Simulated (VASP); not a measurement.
# TaN (P6_3/mmc) in VASP: a series of runs

Runs on TaN. Level: LDA. Tasks: relaxation of shape and atoms at fixed volume.

Everything below comes from runs of VASP 6.6.1. Logs are shortened: lines on timing, memory, paths and dates and some standing lists are left out, and cuts for length are marked.

## Step 1: The cell of the first run

The structure is hexagonal, space group P6_3/mmc (No. 194). The conventional cell has a = 2.880 Å, b = 2.880 Å, c = 5.790 Å, α = 90.00°, β = 90.00°, γ = 120.00°. Within 2.9 Å of Ta (site symmetry -3m) lie 6 N at 2.20 Å and 8 Ta at 2.88 to 2.89 Å. N (site symmetry -6m2) has 6 Ta at 2.20 Å and 6 N at 2.88 Å within 2.9 Å.

## Step 2: Relaxation of shape and atoms at fixed volume, LDA, collinear spin (10.40 Å³/atom)

Input file INCAR:

```
PREC     = Accurate       # precision mode
ENCUT    = 600            # plane-wave cutoff, eV
EDIFF    = 1E-7           # SCF threshold, eV
ISMEAR   = 0              # smearing method
SIGMA    = 0.05           # smearing width, eV
LREAL    = F              # projectors in reciprocal space
LASPH    = T              # aspherical terms in the spheres
NELM     = 200            # most SCF steps
ALGO     = Normal         # electronic algorithm
ISIF     = 4              # what is computed and relaxed
LWAVE    = F              # write WAVECAR
LCHARG   = F              # write CHGCAR
ISPIN    = 2              # spin polarisation
MAGMOM   = 0.05 0.05 0 0  # initial moments
LORBIT   = 11             # projections on sites
LMAXMIX  = 4              # l up to which the mixer works
GGA      = CA             # functional
IBRION   = 2              # ionic algorithm
NSW      = 60             # ionic steps
EDIFFG   = -0.04          # ionic threshold
GGA_COMPAT= F            
NELMIN   = 4
```

Input file KPOINTS:

```
Automatic mesh
0
Gamma
  8 8 6
```

Input file POSCAR:

```
TaN
1.0
    2.8799725086      0.0000000000      0.0000000000
   -1.4399862543      2.4941293546      0.0000000000
    0.0000000000      0.0000000000      5.7895234599
Ta N
2 2
Direct
    0.0000000000      0.0000000000      0.0000000000
    0.0000000000      0.0000000000      0.5000000000
    0.3333333333      0.6666666667      0.2500000000
    0.6666666667      0.3333333333      0.7500000000
```

Potentials or basis: VASP PAW LDA potentials, release 64 (Ta_pv, N).

Command:

```
$ cat potpaw_LDA.64/Ta_pv/POTCAR potpaw_LDA.64/N/POTCAR > POTCAR
$ mpirun -np 1 vasp_std > vasp.out
```

OUTCAR:

```text
PREC = Accurate
   ENCUT = 600
   EDIFF = 1E-7
   ISMEAR = 0
   LREAL = F
   LASPH = T
   NELM = 200
   ISIF = 4
   ISPIN = 2
   LORBIT = 11
   GGA = CA
   IBRION = 2
   NSW = 60
   EDIFFG = -0.04
   NELMIN = 4

 ion  position               nearest neighbor table
   1  0.000  0.000  0.000-   3 2.20   4 2.20   3 2.20   4 2.20   4 2.20   3 2.20   2 2.89   2 2.89

   2  0.000  0.000  0.500-   3 2.20   4 2.20   3 2.20   4 2.20   4 2.20   3 2.20   1 2.89   1 2.89

   3  0.333  0.667  0.250-   1 2.20   2 2.20   1 2.20   2 2.20   1 2.20   2 2.20
   4  0.667  0.333  0.750-   1 2.20   2 2.20   1 2.20   2 2.20   1 2.20   2 2.20

  LATTYP: Found a hexagonal cell.
 ALAT       =     2.8799725086
 C/A-ratio  =     2.0102703906

  Lattice vectors:

 A1 = (   2.8799725086,   0.0000000000,   0.0000000000)
 A2 = (  -1.4399862543,   2.4941293546,   0.0000000000)
 A3 = (   0.0000000000,   0.0000000000,   5.7895234599)

Analysis of symmetry for initial positions (statically):
=====================================================================
 Subroutine PRICEL returns:
 Original cell was already a primitive cell.

 Routine SETGRP: Setting up the symmetry group for a
 hexagonal supercell.

 Subroutine GETGRP returns: Found 24 space group operations
 (whereof 12 operations were pure point group operations)
 out of a pool of 24 trial point group operations.

The static configuration has the point symmetry D_3d.
 The point group associated with its full space group is D_6h.

Analysis of symmetry for dynamics (positions and initial velocities):
=====================================================================
 Subroutine PRICEL returns:
 Original cell was already a primitive cell.

 Routine SETGRP: Setting up the symmetry group for a
 hexagonal supercell.

 Subroutine GETGRP returns: Found 24 space group operations
 (whereof 12 operations were pure point group operations)
 out of a pool of 24 trial point group operations.

The dynamic configuration has the point symmetry D_3d.
 The point group associated with its full space group is D_6h.

Analysis of structural, dynamic, and magnetic symmetry:
=====================================================================
 Subroutine PRICEL returns:
 Original cell was already a primitive cell.

 Routine SETGRP: Setting up the symmetry group for a
 hexagonal supercell.

 Subroutine GETGRP returns: Found 24 space group operations
 (whereof 12 operations were pure point group operations)
 out of a pool of 24 trial point group operations.

The overall configuration has the point symmetry D_3d.
 The point group associated with its full space group is D_6h.

 Subroutine INISYM returns: Found 24 space group operations
 (whereof 12 operations are pure point group operations),
 and found     1 'primitive' translations

----------------------------------------------------------------------------------------

                                     Primitive cell

  volume of cell :      41.5863

  direct lattice vectors                    reciprocal lattice vectors
     2.879972509  0.000000000  0.000000000     0.347225537  0.200470757  0.000000000
    -1.439986254  2.494129355  0.000000000     0.000000000  0.400941514  0.000000000
     0.000000000  0.000000000  5.789523460     0.000000000  0.000000000  0.172725788

  length of vectors
     2.879972509  2.879972509  5.789523460     0.400941514  0.400941514  0.172725788

  position of ions in fractional coordinates (direct lattice)
     0.000000000  0.000000000  0.000000000
     0.000000000  0.000000000  0.500000000
     0.333333333  0.666666667  0.250000000
     0.666666667  0.333333333  0.750000000

  ion indices of the primitive-cell ions
   primitive index   ion index
                 1           1
                 2           2
                 3           3
                 4           4

----------------------------------------------------------------------------------------

 KPOINTS: Automatic mesh

Automatic generation of k-mesh.
 Grid dimensions read from file:
 generate k-points for:    8    8    6

 Generating k-lattice:

  Cartesian coordinates                     Fractional coordinates (reciprocal lattice)
     0.043403192  0.025058845  0.000000000     0.125000000  0.000000000  0.000000000
     0.000000000  0.050117689  0.000000000     0.000000000  0.125000000  0.000000000
     0.000000000  0.000000000  0.028787631     0.000000000  0.000000000  0.166666667

  Length of vectors
     0.050117689  0.050117689  0.028787631

  Shift w.r.t. Gamma in fractional coordinates (k-lattice)
     0.000000000  0.000000000  0.000000000

 Subroutine IBZKPT returns following result:
 ===========================================

 Found     40 irreducible k-points:

 Following reciprocal coordinates:
            Coordinates               Weight
  0.000000  0.000000  0.000000      1.000000
  0.125000  0.000000  0.000000      6.000000
  0.250000  0.000000  0.000000      6.000000
  0.375000  0.000000  0.000000      6.000000
  0.500000  0.000000  0.000000      3.000000
  0.125000  0.125000  0.000000      6.000000
[... 16 lines left out ...]
  0.250000  0.000000  0.333333     12.000000
  0.375000  0.000000  0.333333     12.000000
 [... further k-points ...]
   k-points           NKPTS =     40   k-points in BZ     NKDIM =     40   number of bands    NBANDS=     20
   number of dos      NEDOS =    301   number of ions     NIONS =      4
   total plane-waves  NPLWV =  27648
   dimension x,y,z NGX =    24 NGY =   24 NGZ =   48
   dimension x,y,z NGXF=    48 NGYF=   48 NGZF=   96
   ions per type =               2   2
   NGX,Y,Z   is equivalent  to a cutoff of  13.85, 13.85, 13.78 a.u.
   NGXF,Y,Z  is equivalent  to a cutoff of  27.71, 27.71, 27.57 a.u.
 SYSTEM =  unknown system
   PREC   = accura    normal or accurate (medium, high low for compatibility)
   ISTART =      0    job   : 0-new  1-cont  2-samecut
   ICHARG =      2    charge: 1-file 2-atom 10-const
   ISPIN  =      2    spin polarized calculation?
   LNONCOLLINEAR =      F non collinear calculations
   LSORBIT =      F    spin-orbit coupling
   LASPH  =      T    aspherical Exc in radial PAW
   ENCUT  =  600.0 eV  44.10 Ry    6.64 a.u.   5.75  5.75 11.56*2*pi/ulx,y,z
   NELM   =    200;   NELMIN=  4; NELMDL= -5     # of ELM steps
   EDIFF  = 0.1E-06   stopping-criterion for ELM
   LREAL  =      F    real-space projection
   EDIFFG = -.4E-01   stopping-criterion for IOM
   NSW    =     60    number of steps for IOM
   IBRION =      2    ionic relax: 0-MD 1-quasi-New 2-CG
   NFREE  =      1    steps in history (QN), initial steepest desc. (CG)
   ISIF   =      4    stress and relaxation
   ISYM   =      2    0-nonsym 1-usesym 2-fastsym
   POTIM  = 0.5000    time-step for ionic-motion
   TEBEG  =    0.0;   TEEND  =   0.0 temperature during run
   PSTRESS=    0.0 pullay stress
   NELECT =      32.0000    total number of electrons
   NUPDOWN=      -1.0000    fix difference up-down
   EMIN   =  10.00;   EMAX   =-10.00  energy-range for DOS
   EFERMI =   0.00;   METHOD = LEGACY
   ISMEAR =     0;   SIGMA  =   0.05  broadening in eV -4-tet -1-fermi 0-gaus
   EFERMI_NEDOS =   21; number of points for ismear=-14 and -15
   IALGO  =     38    algorithm
   IMIX   =      4    mixing-type and parameters
     AMIX     =   0.40;   BMIX     =  1.00
     AMIX_MAG =   1.60;   BMIX_MAG =  1.00
  volume/ion in A,a.u.               =      10.40        70.16
  Fermi-wavevector in a.u.,A,eV,Ry     =   1.500173  2.834917 30.620185  2.250520
  Thomas-Fermi vector in A             =   2.611708
   LORBIT       =     11    0 simple, 1 ext, 2 COOP (PROOUT), +10 PAW based schemes
   GGA     = CA    functional components
   LHFCALC =     F    Hartree Fock is set to
   AEXX    =    0.0000 exact exchange contribution
   IVDW    =     0    specifies the selected vdW correction
   LEPSILON=     F    determine dielectric tensor
   LRPA    =     F    only Hartree local field effects (RPA)
 conjugate gradient relaxation of ions
 spin polarized calculation
 Gauss-broadening in eV      SIGMA  =   0.05
  energy-cutoff  :      600.00
  volume of cell :       41.59
 maximum number of plane-waves:      1404
 NGX is ok and might be reduce to    24

--------------------------------------- Ionic step        1  -------------------------------------------

 number of electron      31.9999998 magnetization       0.0005858

 number of electron      31.9999998 magnetization      -0.0000044

 Free energy of the ion-electron system (eV)
  ---------------------------------------------------
  ext. energy  EPLUGINS =         0.00000000
  ---------------------------------------------------
  free energy    TOTEN  =       -48.60269167 eV

  energy without entropy =      -48.60106055  energy(sigma->0) =      -48.60187611

------------------------ aborting loop because EDIFF is reached ----------------------------------------

  FORCE on cell =-STRESS in cart. coord.  units (eV):
  Direction    XX          YY          ZZ          XY          YZ          ZX
  --------------------------------------------------------------------------------------
  -------------------------------------------------------------------------------------
  Total        0.2797687      0.2797687      1.1857996      0.0000000     -0.0000000      0.0000000
  in kB       10.7785311     10.7785311     45.6848030      0.0000000     -0.0000000      0.0000000
  external PRESSURE =      22.4139551 kB  Pullay stress =       0.0000000 kB

 VOLUME and BASIS-vectors are now :
 -----------------------------------------------------------------------------
  energy-cutoff  :      600.00
  volume of cell :       41.59
      direct lattice vectors                 reciprocal lattice vectors
     2.879972509  0.000000000  0.000000000     0.347225537  0.200470757  0.000000000
    -1.439986254  2.494129355  0.000000000     0.000000000  0.400941514  0.000000000
     0.000000000  0.000000000  5.789523460     0.000000000  0.000000000  0.172725788
[... 50 lines left out ...]
  FREE ENERGIE OF THE ION-ELECTRON SYSTEM (eV)
  ---------------------------------------------------
  free  energy   TOTEN  =       -48.6023282869 eV

  energy  without entropy=      -48.6004003392  energy(sigma->0) =      -48.60136431

--------------------------------------- Ionic step        3  -------------------------------------------

 number of electron      31.9999999 magnetization       0.0000006

 number of electron      31.9999999 magnetization      -0.0000006

 Free energy of the ion-electron system (eV)
  ---------------------------------------------------
  ext. energy  EPLUGINS =         0.00000000
  ---------------------------------------------------
  free energy    TOTEN  =       -48.60425225 eV

  energy without entropy =      -48.60254510  energy(sigma->0) =      -48.60339868

 E-fermi :   8.3963     XC(G=0): -13.7762

 val. band max:        8.3885765411   @ k =   0.2500   0.2500   0.1667
 cond. band min:       8.4396089388   @ k =   0.1250   0.0000   0.1667
 fundamental gap:      0.0510323977
 Fermi energy:         8.3963011792

 spin component 1

 k-point     1 :       0.0000    0.0000    0.0000
  band No.  band energies     occupation
      1     -26.9330      1.00000
      2     -26.0109      1.00000
      3     -25.7508      1.00000
      4     -25.7508      1.00000
      5     -25.6745      1.00000
      6     -25.6745      1.00000
[... 12 lines left out ...]
     19       9.0331      0.00000
     20      11.0591      0.00000
[... 508 lines left out ...]
  band No.  band energies     occupation
      1     -26.8238      1.00000
      2     -26.7438      1.00000
      3     -26.4577      1.00000
      4     -26.0584      1.00000
      5     -25.9767      1.00000
      6     -25.9303      1.00000
[... 12 lines left out ...]
     19      11.9995      0.00000
     20      12.5691      0.00000

 [... further k-points ...]

 spin component 2

 k-point     1 :       0.0000    0.0000    0.0000
  band No.  band energies     occupation
      1     -26.9330      1.00000
      2     -26.0109      1.00000
      3     -25.7508      1.00000
      4     -25.7508      1.00000
      5     -25.6745      1.00000
      6     -25.6745      1.00000
[... 12 lines left out ...]
     19       9.0331      0.00000
     20      11.0591      0.00000
[... 551 lines left out ...]
 POSITION                                       TOTAL-FORCE (eV/Angst)
 -----------------------------------------------------------------------------------
     -0.00000      0.00000      0.00000        -0.000000     -0.000000      0.000000
     -0.00000     -0.00000      2.90477        -0.000000      0.000000      0.000000
     -0.00000      1.65989      1.45238         0.000000     -0.000000      0.000000
      1.43750      0.82994      4.35715        -0.000000      0.000000     -0.000000
 -----------------------------------------------------------------------------------
    total drift:                               -0.000000      0.000000      0.000000

  FREE ENERGIE OF THE ION-ELECTRON SYSTEM (eV)
  ---------------------------------------------------
  free  energy   TOTEN  =       -48.6042522544 eV

  energy  without entropy=      -48.6025450975  energy(sigma->0) =      -48.60339868

 reached required accuracy - stopping structural energy minimisation

 total charge

# of ion       s       p       d       tot
------------------------------------------
    1        0.307   6.261   2.548   9.115
    2        0.307   6.261   2.548   9.115
    3        1.218   2.490   0.000   3.707
    4        1.218   2.490   0.000   3.707
--------------------------------------------------
tot          3.049  17.501   5.096  25.646

 magnetization (x)

# of ion       s       p       d       tot
------------------------------------------
    1        0.000   0.000   0.000   0.000
    2        0.000   0.000   0.000   0.000
    3       -0.000   0.000   0.000  -0.000
    4       -0.000   0.000   0.000  -0.000
--------------------------------------------------
tot          0.000   0.000   0.000   0.000
```

Wall time 2.7 min (1 thread of Oxide Virtual Turin-like, shared host); peak memory 0.17 GiB.

What came out:

| Property | Result |
| --- | --- |
| Free energy | -48.6043 eV |
| Energy gained by relaxing | 0.4 meV/atom |
| Ionic steps | 3 |
| Pressure after relaxing | 2.0 GPa |
| Band gap on the k mesh | zero (filled and empty bands overlap) |
| Net moment | 0.00 μB per cell |
| Valence electrons inside the program's atomic spheres | Ta 9.12; N 3.71 |

Step by step:
```
step  energy change (eV)  largest force (eV/Å)  pressure (GPa)  volume (Å³)
   1              0.0000                0.0000            2.24        41.59
   2              0.0004                0.0000            1.83        41.59
   3             -0.0016                0.0000            2.04        41.59
```

Final structure:
```
CELL_PARAMETERS angstrom
2.87501 0.00000 0.00000
-1.43750 2.48983 0.00000
0.00000 0.00000 5.80954
ATOMIC_POSITIONS crystal
Ta 0.00000 0.00000 0.00000
Ta 0.00000 0.00000 0.50000
N 0.33333 0.66667 0.25000
N 0.66667 0.33333 0.75000
```

Caveat: spin-orbit coupling is left out, which moves the levels of the heavy elements.

(Part 1 of 2 ends here.)

The gap in the log of VASP goes by the Fermi energy; the results here count the filled bands.